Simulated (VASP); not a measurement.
# LaB6 (Pm-3m) in VASP: notebook

LaB6 is run at these levels: PBE+U, PBE; tasks: single point, relaxation of the atoms.

All numbers are computed with VASP 6.6.1; they aren't measurements. Logs are shortened: lines on timing, memory, paths and dates and some standing lists are left out, and cuts for length are marked.

## Step 1: The cell of the first run

Symmetry: Pm-3m, No. 221, cubic system. The conventional cell has a = 4.155 Å, b = 4.155 Å, c = 4.155 Å, α = 90.00°, β = 90.00°, γ = 90.00°. Within 4.2 Å of La (site symmetry m-3m) lie 24 B at 3.05 Å and 6 La at 4.15 Å. Within 2.2 Å of B (site symmetry 4mm) lie 5 B at 1.66 to 1.76 Å.

## Step 2: Single point, PBE+U

INCAR

```
SYSTEM = LaB6
PREC = Accurate
ENCUT = 500
EDIFF = 1E-6
ISMEAR = 0
SIGMA = 0.05
LREAL = .FALSE.
LASPH = .TRUE.
NELM = 200
ALGO = Normal
ISIF = 2
LWAVE = .FALSE.
LCHARG = .TRUE.
LMAXMIX = 6
LDAU = .TRUE.
LDAUTYPE = 2
LDAUL = 3 -1
LDAUU = 4 0
LDAUJ = 0 0
LDAUPRINT = 1
GGA = PE
LELF = .TRUE.
LVHAR = .TRUE.
NBANDS = 24
GGA_COMPAT = .FALSE.
```

KPOINTS

```
Automatic mesh
0
G
  8 8 8
  0 0 0
```

POSCAR

```
LaB6
1.0
    4.1549734142      0.0000000000      0.0000000000
    0.0000000000      4.1549734142      0.0000000000
    0.0000000000      0.0000000000      4.1549734142
La B
1 6
Direct
    0.0000000000      0.0000000000      0.0000000000
    0.1998455931      0.5000000000      0.5000000000
    0.8001544069      0.5000000000      0.5000000000
    0.5000000000      0.5000000000      0.1998455931
    0.5000000000      0.5000000000      0.8001544069
    0.5000000000      0.1998455931      0.5000000000
    0.5000000000      0.8001544069      0.5000000000
```

Potentials or basis: VASP PAW PBE potentials, release 64 (La, B).

The run is started by

```
$ cat potpaw_PBE.64/La/POTCAR potpaw_PBE.64/B/POTCAR > POTCAR
$ mpirun -np 1 vasp_std > vasp.out
```

OUTCAR:

```text
SYSTEM = LaB6
   PREC = Accurate
   ENCUT = 500
   EDIFF = 1E-6
   ISMEAR = 0
   LREAL = .FALSE.
   LASPH = .TRUE.
   NELM = 200
   ISIF = 2
   GGA = PE

 ion  position               nearest neighbor table
   1  0.000  0.000  0.000-
   2  0.200  0.500  0.500-   3 1.66   4 1.76   5 1.76   6 1.76   7 1.76
   3  0.800  0.500  0.500-   2 1.66   4 1.76   5 1.76   6 1.76   7 1.76
   4  0.500  0.500  0.200-   5 1.66   3 1.76   2 1.76   6 1.76   7 1.76
   5  0.500  0.500  0.800-   4 1.66   3 1.76   2 1.76   6 1.76   7 1.76
   6  0.500  0.200  0.500-   7 1.66   3 1.76   4 1.76   5 1.76   2 1.76
   7  0.500  0.800  0.500-   6 1.66   3 1.76   4 1.76   5 1.76   2 1.76

  LATTYP: Found a simple cubic cell.
 ALAT       =     4.1549734142

  Lattice vectors:

 A1 = (   4.1549734142,   0.0000000000,   0.0000000000)
 A2 = (   0.0000000000,   4.1549734142,   0.0000000000)
 A3 = (   0.0000000000,   0.0000000000,   4.1549734142)

Analysis of symmetry for initial positions (statically):
=====================================================================
 Subroutine PRICEL returns:
 Original cell was already a primitive cell.

 Routine SETGRP: Setting up the symmetry group for a
 simple cubic supercell.

 Subroutine GETGRP returns: Found 48 space group operations
 (whereof 48 operations were pure point group operations)
 out of a pool of 48 trial point group operations.

The static configuration has the point symmetry O_h .

Analysis of symmetry for dynamics (positions and initial velocities):
=====================================================================
 Subroutine PRICEL returns:
 Original cell was already a primitive cell.

 Routine SETGRP: Setting up the symmetry group for a
 simple cubic supercell.

 Subroutine GETGRP returns: Found 48 space group operations
 (whereof 48 operations were pure point group operations)
 out of a pool of 48 trial point group operations.

The dynamic configuration has the point symmetry O_h .

 Subroutine INISYM returns: Found 48 space group operations
 (whereof 48 operations are pure point group operations),
 and found     1 'primitive' translations

----------------------------------------------------------------------------------------

                                     Primitive cell

  volume of cell :      71.7306

  direct lattice vectors                    reciprocal lattice vectors
     4.154973414  0.000000000  0.000000000     0.240675427  0.000000000  0.000000000
     0.000000000  4.154973414  0.000000000     0.000000000  0.240675427  0.000000000
     0.000000000  0.000000000  4.154973414     0.000000000  0.000000000  0.240675427

  length of vectors
     4.154973414  4.154973414  4.154973414     0.240675427  0.240675427  0.240675427

  position of ions in fractional coordinates (direct lattice)
     0.000000000  0.000000000  0.000000000
     0.199845593  0.500000000  0.500000000
     0.800154407  0.500000000  0.500000000
     0.500000000  0.500000000  0.199845593
     0.500000000  0.500000000  0.800154407
     0.500000000  0.199845593  0.500000000
     0.500000000  0.800154407  0.500000000

  ion indices of the primitive-cell ions
   primitive index   ion index
                 1           1
                 2           2
                 3           3
                 4           4
                 5           5
                 6           6
                 7           7

----------------------------------------------------------------------------------------

 KPOINTS: Automatic mesh

Automatic generation of k-mesh.
 Grid dimensions read from file:
 generate k-points for:    8    8    8

 Generating k-lattice:

  Cartesian coordinates                     Fractional coordinates (reciprocal lattice)
[... 53 lines left out ...]
   ICHARG =      2    charge: 1-file 2-atom 10-const
   ISPIN  =      1    spin polarized calculation?
   LNONCOLLINEAR =      F non collinear calculations
   LSORBIT =      F    spin-orbit coupling
   LASPH  =      T    aspherical Exc in radial PAW
   ENCUT  =  500.0 eV  36.75 Ry    6.06 a.u.   7.58  7.58  7.58*2*pi/ulx,y,z
   NELM   =    200;   NELMIN=  2; NELMDL= -5     # of ELM steps
   EDIFF  = 0.1E-05   stopping-criterion for ELM
   LREAL  =      F    real-space projection
   EDIFFG = 0.1E-04   stopping-criterion for IOM
   NSW    =      0    number of steps for IOM
   IBRION =     -1    ionic relax: 0-MD 1-quasi-New 2-CG
   NFREE  =      0    steps in history (QN), initial steepest desc. (CG)
   ISIF   =      2    stress and relaxation
   ISYM   =      2    0-nonsym 1-usesym 2-fastsym
   POTIM  = 0.5000    time-step for ionic-motion
   TEBEG  =    0.0;   TEEND  =   0.0 temperature during run
   PSTRESS=    0.0 pullay stress
   NELECT =      29.0000    total number of electrons
   NUPDOWN=      -1.0000    fix difference up-down
   EMIN   =  10.00;   EMAX   =-10.00  energy-range for DOS
   EFERMI =   0.00;   METHOD = LEGACY
   ISMEAR =     0;   SIGMA  =   0.05  broadening in eV -4-tet -1-fermi 0-gaus
   EFERMI_NEDOS =   21; number of points for ismear=-14 and -15
   IALGO  =     38    algorithm
   IMIX   =      4    mixing-type and parameters
     AMIX     =   0.40;   BMIX     =  1.00
     AMIX_MAG =   1.60;   BMIX_MAG =  1.00
  volume/ion in A,a.u.               =      10.25        69.15
  Fermi-wavevector in a.u.,A,eV,Ry     =   1.210522  2.287554 19.937471  1.465363
  Thomas-Fermi vector in A             =   2.346066
   LORBIT       =      0    0 simple, 1 ext, 2 COOP (PROOUT), +10 PAW based schemes
 LDA+U is selected, type is set to LDAUTYPE =  2
   angular momentum for each species LDAUL =     3   -1
   U (eV)           for each species LDAUU =   4.0  0.0
   J (eV)           for each species LDAUJ =   0.0  0.0
   GGA     = PE    functional components
   LHFCALC =     F    Hartree Fock is set to
   AEXX    =    0.0000 exact exchange contribution
   IVDW    =     0    specifies the selected vdW correction
   LEPSILON=     F    determine dielectric tensor
   LRPA    =     F    only Hartree local field effects (RPA)
 non-spin polarized calculation
 Gauss-broadening in eV      SIGMA  =   0.05
  energy-cutoff  :      500.00
  volume of cell :       71.73
 maximum number of plane-waves:      1856
   NGX = 15   NGY = 15   NGZ = 15

atom =   1  type =  1  l = 3

 onsite density matrix

spin component  1

  0.0080 -0.0000 -0.0018 -0.0000  0.0000  0.0000 -0.0000
 -0.0000  0.0157  0.0000  0.0000  0.0000  0.0000 -0.0000
 -0.0018  0.0000  0.0090  0.0000  0.0000  0.0000  0.0000
 -0.0000  0.0000  0.0000  0.0066 -0.0000 -0.0000  0.0000
  0.0000  0.0000  0.0000 -0.0000  0.0090 -0.0000  0.0018
  0.0000  0.0000  0.0000 -0.0000 -0.0000  0.0103  0.0000
 -0.0000 -0.0000  0.0000  0.0000  0.0018  0.0000  0.0080

spin component  2

  0.0080 -0.0000 -0.0018 -0.0000  0.0000  0.0000 -0.0000
 -0.0000  0.0157  0.0000  0.0000  0.0000  0.0000 -0.0000
 -0.0018  0.0000  0.0090  0.0000  0.0000  0.0000  0.0000
 -0.0000  0.0000  0.0000  0.0066 -0.0000 -0.0000  0.0000
  0.0000  0.0000  0.0000 -0.0000  0.0090 -0.0000  0.0018
  0.0000  0.0000  0.0000 -0.0000 -0.0000  0.0103  0.0000
 -0.0000 -0.0000  0.0000  0.0000  0.0018  0.0000  0.0080

 occupancies and eigenvectors

  o =  0.0066  v = -0.0578 -0.0000 -0.0448  0.0194  0.6106  0.0000 -0.7883  0.0000  0.0000  0.0000  0.0000  0.0000  0.0000  0.0000      0.0000  0.0000  0.0000  0.0000  0.0000  0.0000  0.0000  0.0000  0.0000  0.0000  0.0000  0.0000  0.0000  0.0000
  o =  0.0066  v =  0.0000  0.0000  0.0000  0.0000  0.0000  0.0000  0.0000 -0.0578 -0.0000 -0.0448  0.0194  0.6106  0.0000 -0.7883      0.0000  0.0000  0.0000  0.0000  0.0000  0.0000  0.0000  0.0000  0.0000  0.0000  0.0000  0.0000  0.0000  0.0000
  o =  0.0066  v =  0.0000  0.0000  0.0000  0.0000  0.0000  0.0000  0.0000  0.7885  0.0000  0.6107  0.0011  0.0448 -0.0000 -0.0578      0.0000  0.0000  0.0000  0.0000  0.0000  0.0000  0.0000  0.0000  0.0000  0.0000  0.0000  0.0000  0.0000  0.0000
  o =  0.0066  v =  0.7885  0.0000  0.6107  0.0011  0.0448 -0.0000 -0.0578  0.0000  0.0000  0.0000  0.0000  0.0000  0.0000  0.0000      0.0000  0.0000  0.0000  0.0000  0.0000  0.0000  0.0000  0.0000  0.0000  0.0000  0.0000  0.0000  0.0000  0.0000
  o =  0.0066  v =  0.0002  0.0000  0.0002  0.9998 -0.0119  0.0000  0.0153  0.0000  0.0000  0.0000  0.0000  0.0000  0.0000  0.0000      0.0000  0.0000  0.0000  0.0000  0.0000  0.0000  0.0000  0.0000  0.0000  0.0000  0.0000  0.0000  0.0000  0.0000
  o =  0.0066  v =  0.0000  0.0000  0.0000  0.0000  0.0000  0.0000  0.0000  0.0002  0.0000  0.0002  0.9998 -0.0119  0.0000  0.0153      0.0000  0.0000  0.0000  0.0000  0.0000  0.0000  0.0000  0.0000  0.0000  0.0000  0.0000  0.0000  0.0000  0.0000
  o =  0.0103  v =  0.0000  0.0000  0.0000  0.0000  0.0000  0.0000  0.0000  0.0013 -0.0000 -0.0017  0.0000 -0.0059 -1.0000 -0.0045      0.0000  0.0000  0.0000  0.0000  0.0000  0.0000  0.0000  0.0000  0.0000  0.0000  0.0000  0.0000  0.0000  0.0000
  o =  0.0103  v =  0.0013 -0.0000 -0.0017  0.0000 -0.0059 -1.0000 -0.0045  0.0000  0.0000  0.0000  0.0000  0.0000  0.0000  0.0000      0.0000  0.0000  0.0000  0.0000  0.0000  0.0000  0.0000  0.0000  0.0000  0.0000  0.0000  0.0000  0.0000  0.0000
  o =  0.0103  v = -0.6122 -0.0000  0.7904  0.0000 -0.0163 -0.0020 -0.0126  0.0000  0.0000  0.0000  0.0000  0.0000  0.0000  0.0000      0.0000  0.0000  0.0000  0.0000  0.0000  0.0000  0.0000  0.0000  0.0000  0.0000  0.0000  0.0000  0.0000  0.0000
  o =  0.0103  v =  0.0000  0.0000  0.0000  0.0000  0.0000  0.0000  0.0000 -0.6122 -0.0000  0.7904  0.0000 -0.0163 -0.0020 -0.0126      0.0000  0.0000  0.0000  0.0000  0.0000  0.0000  0.0000  0.0000  0.0000  0.0000  0.0000  0.0000  0.0000  0.0000
  o =  0.0103  v =  0.0000  0.0000  0.0000  0.0000  0.0000  0.0000  0.0000  0.0126  0.0000 -0.0162 -0.0000 -0.7904  0.0075 -0.6122      0.0000  0.0000  0.0000  0.0000  0.0000  0.0000  0.0000  0.0000  0.0000  0.0000  0.0000  0.0000  0.0000  0.0000
  o =  0.0103  v =  0.0126  0.0000 -0.0162 -0.0000 -0.7904  0.0075 -0.6122  0.0000  0.0000  0.0000  0.0000  0.0000  0.0000  0.0000      0.0000  0.0000  0.0000  0.0000  0.0000  0.0000  0.0000  0.0000  0.0000  0.0000  0.0000  0.0000  0.0000  0.0000
  o =  0.0157  v =  0.0000 -1.0000  0.0000  0.0000 -0.0000  0.0000 -0.0000  0.0000  0.0000  0.0000  0.0000  0.0000  0.0000  0.0000      0.0000  0.0000  0.0000  0.0000  0.0000  0.0000  0.0000  0.0000  0.0000  0.0000  0.0000  0.0000  0.0000  0.0000
  o =  0.0157  v =  0.0000  0.0000  0.0000  0.0000  0.0000  0.0000  0.0000  0.0000 -1.0000  0.0000  0.0000 -0.0000  0.0000 -0.0000      0.0000  0.0000  0.0000  0.0000  0.0000  0.0000  0.0000  0.0000  0.0000  0.0000  0.0000  0.0000  0.0000  0.0000

 number of electron      29.0000001 magnetization

 Free energy of the ion-electron system (eV)
  ---------------------------------------------------
  ext. energy  EPLUGINS =         0.00000000
  ---------------------------------------------------
  free energy    TOTEN  =       -48.70522413 eV

  energy without entropy =      -48.70396593  energy(sigma->0) =      -48.70459503

 E-fermi :   8.7175     XC(G=0): -11.2640

 val. band max:        8.5139315014   @ k =   0.3750   0.2500   0.1250
 cond. band min:       8.7319812042   @ k =   0.2500   0.2500   0.0000
 fundamental gap:      0.2180497028
 Fermi energy:         8.7175091781

 k-point     1 :       0.0000    0.0000    0.0000
  band No.  band energies     occupation
      1     -24.8176      2.00000
      2      -8.4666      2.00000
      3      -8.4666      2.00000
      4      -8.4666      2.00000
      5      -6.8982      2.00000
      6       0.7097      2.00000
[... 637 lines left out ...]
     23      12.1624      0.00000
     24      12.1842      0.00000

 [... further k-points ...]
[... 5 lines left out ...]
  --------------------------------------------------------------------------------------
  -------------------------------------------------------------------------------------
  Total        0.4006408      0.4006408      0.4006408     -0.0000000      0.0000000     -0.0000000
  in kB        8.9487221      8.9487221      8.9487221     -0.0000000      0.0000000     -0.0000000
  external PRESSURE =       8.9487221 kB  Pullay stress =       0.0000000 kB

 VOLUME and BASIS-vectors are now :
 -----------------------------------------------------------------------------
  energy-cutoff  :      500.00
  volume of cell :       71.73
      direct lattice vectors                 reciprocal lattice vectors
     4.154973414  0.000000000  0.000000000     0.240675427  0.000000000  0.000000000
     0.000000000  4.154973414  0.000000000     0.000000000  0.240675427  0.000000000
     0.000000000  0.000000000  4.154973414     0.000000000  0.000000000  0.240675427

 POSITION                                       TOTAL-FORCE (eV/Angst)
 -----------------------------------------------------------------------------------
      0.00000      0.00000      0.00000        -0.000000      0.000000     -0.000000
      0.83035      2.07749      2.07749         0.033733     -0.000000      0.000000
      3.32462      2.07749      2.07749        -0.033733      0.000000      0.000000
      2.07749      2.07749      0.83035        -0.000000     -0.000000      0.033733
      2.07749      2.07749      3.32462         0.000000      0.000000     -0.033733
      2.07749      0.83035      2.07749        -0.000000      0.033733      0.000000
      2.07749      3.32462      2.07749        -0.000000     -0.033733     -0.000000
 -----------------------------------------------------------------------------------
    total drift:                                0.000000      0.000000     -0.000000

  FREE ENERGIE OF THE ION-ELECTRON SYSTEM (eV)
  ---------------------------------------------------
  free  energy   TOTEN  =       -48.7052241292 eV

  energy  without entropy=      -48.7039659265  energy(sigma->0) =      -48.70459503
```

Run time: 84 s. Hardware: 1 thread of Intel Xeon 8481C, shared host; peak memory 0.21 GiB.

What came out:

| Item | Value |
| --- | --- |
| Free energy | -48.7052 eV |
| Pressure | 0.9 GPa |
| Largest force | 0.034 eV/Å |
| Band gap on the k mesh | zero (an odd number of electrons rules out a gap without spin polarisation) |

Forces in eV/Å, atoms in the order of the input:
```
La   0.000  0.000  0.000
B    0.034  0.000  0.000
B   -0.034  0.000  0.000
B    0.000  0.000  0.034
B    0.000  0.000 -0.034
B    0.000  0.034  0.000
B    0.000 -0.034  0.000
```

Levels at points of the mesh, in eV from the Fermi level:
```csv
k point,band 10,band 11,band 12,band 13,band 14,band 15,band 16,band 17,band 18,band 19
"(0.00, 0.00, 0.00)",-7.07,-7.07,-1.98,-1.98,-1.98,0.52,0.52,0.52,1.29,1.29
"(0.50, 0.00, 0.00)",-6.52,-3.52,-3.52,-3.28,-2.64,-1.48,1.41,1.41,2.19,2.52
"(0.50, 0.50, 0.00)",-6.29,-4.56,-4.56,-2.94,-2.94,1.48,1.48,2.55,3.10,3.14
"(0.50, 0.50, 0.50)",-4.84,-4.84,-2.47,-2.47,-2.47,2.38,2.89,2.89,2.89,2.98
```

Eigenvalues of the final occupation matrices:
| site | spin | trace | eigenvalues |
| --- | --- | --- | --- |
| site 1 f | 1 | 0.07 | 0.01 0.01 0.01 0.01 0.01 0.01 0.02 |
| site 1 f | 2 | 0.07 | 0.01 0.01 0.01 0.01 0.01 0.01 0.02 |

Caveat: spin-orbit coupling is left out, which moves the levels of the heavy elements; an odd number of electrons without spin polarisation forces a metal; a magnetic or distorted state may lie lower; U without spin polarisation on a metal has little footing; the U is typed as a test and isn't derived for this compound.

## Step 3: Relaxation of the atoms, PBE (11.27 Å³/atom)

This run uses another cell than the first one, of 11.27 Å³/atom.

INCAR

```
PREC = Accurate
ENCUT = 520
EDIFF = 1E-7
ISMEAR = 0
SIGMA = 0.05
LREAL = F
LASPH = T
NELM = 100
ALGO = Normal
ISIF = 2
LWAVE = F
LCHARG = F
GGA = PE
IBRION = 2
NSW = 60
EDIFFG = -0.01
```

KPOINTS

```
regular mesh
0
Gamma
  8 8 8
```

POSCAR

```
LaB6
1.0
    4.2890964357      0.0000000000      0.0000000000
    0.0000000000      4.2890964357      0.0000000000
    0.0000000000      0.0000000000      4.2890964357
La B
1 6
Direct
    0.0000000000      0.0000000000      0.0000000000
    0.2008890506      0.5000000000      0.5000000000
    0.7991109494      0.5000000000      0.5000000000
    0.5000000000      0.5000000000      0.2008890506
    0.5000000000      0.5000000000      0.7991109494
    0.5000000000      0.2008890506      0.5000000000
    0.5000000000      0.7991109494      0.5000000000
```

Potentials or basis: VASP PAW PBE potentials, release 64 (La, B).

The run is started by

```
$ cat potpaw_PBE.64/La/POTCAR potpaw_PBE.64/B/POTCAR > POTCAR
$ mpirun -np 1 vasp_std > vasp.out
```

Wall time 2 min (1 thread of Intel Xeon 8481C, shared host); peak memory 0.22 GiB.

The run converged. Its results:

```
Free energy               : -48.7169 eV
Energy gained by relaxing : 0.1 meV/atom
Ionic steps               : 3
Pressure after relaxing   : -14.0 GPa
Band gap on the k mesh    : zero (an odd number of electrons rules out a gap without spin polarisation)
```

Step by step:
| step | energy change (eV) | largest force (eV/Å) | pressure (GPa) |
| --- | --- | --- | --- |
| 1 | 0.0000 | 0.0888 | -14.05 |
| 2 | 0.0003 | 0.1137 | -13.85 |
| 3 | -0.0005 | 0.0000 | -13.97 |

Final structure:
```
La B
1.0
     4.28910    0.00000    0.00000
     0.00000    4.28910    0.00000
     0.00000    0.00000    4.28910
La B
1 6
Cartesian
  0.0000 0.0000 0.0000
  0.8635 2.1445 2.1445
  3.4256 2.1445 2.1445
  2.1445 2.1445 0.8635
  2.1445 2.1445 3.4256
  2.1445 0.8635 2.1445
  2.1445 3.4256 2.1445
```

Levels at points of the mesh, in eV from the Fermi level:
```csv
k point,band 12,band 13,band 14,band 15,band 16,band 17
"(0.00, 0.00, 0.00)",-1.78,-1.78,-1.78,0.25,0.25,0.25
"(0.50, 0.00, 0.00)",-3.29,-3.02,-2.17,-1.44,1.20,1.40
"(0.50, 0.50, 0.00)",-4.11,-2.74,-2.74,0.87,0.87,1.58
"(0.50, 0.50, 0.50)",-2.31,-2.31,-2.31,1.20,1.44,1.44
```

Caveat: spin-orbit coupling is left out, which moves the levels of the heavy elements; an odd number of electrons without spin polarisation forces a metal; a magnetic or distorted state may lie lower.

The gap in the log of VASP goes by the Fermi energy; the results here count the filled bands.